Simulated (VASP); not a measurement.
Crystal: AlCo (rocksalt type).

```
CELL_PARAMETERS angstrom
0.00000 2.41380 2.41380
2.41380 0.00000 2.41380
2.41380 2.41380 0.00000
ATOMIC_POSITIONS crystal
Co 0.00000 0.00000 0.00000
Al 0.50000 0.50000 0.50000
```

* Program: VASP 6.6.1
* Task: relaxation of cell and atoms
* Functional: PBE
* Potentials or basis: VASP PAW PBE potentials, release 64 (Co, Al)
* Cutoff: 600 eV
* k mesh: 14 × 14 × 14
* Occupations: fermi-dirac, width 0.1 eV
* Spin: no spin polarisation

At the start: pressure -2.6 GPa; volume 14.06 Å³/atom.

Q: How do energy, volume and symmetry change on relaxing?

A: Over 3 steps the energy falls by 2.6 meV/atom and the volume is 13.75 Å³/atom (-2.2 %); space group Fm-3m (No. 225, to 0.1 Å) before and after.

The path:
| step | energy change (eV) | largest force (eV/Å) | pressure (GPa) | volume (Å³) |
| --- | --- | --- | --- | --- |
| 1 | 0.0000 | 0.0000 | -2.59 | 28.13 |
| 2 | -0.0041 | 0.0000 | 1.34 | 27.21 |
| 3 | -0.0052 | 0.0000 | -0.03 | 27.50 |

Final structure:
```
Co Al
1.0
     0.00000    2.39563    2.39563
     2.39563    0.00000    2.39563
     2.39563    2.39563    0.00000
Co Al
1 1
Direct
  0.00000 0.00000 0.00000
  0.50000 0.50000 0.50000
```

Caveat: the run has no spin polarisation.

Cost: the PBE cell relaxation behind this (2 atoms in its input) took 46 s on one MPI rank of AMD EPYC 9R45 (Zen 5). Launch command: `mpirun -np 1 vasp_std > vasp.out`. The host was shared with other jobs.
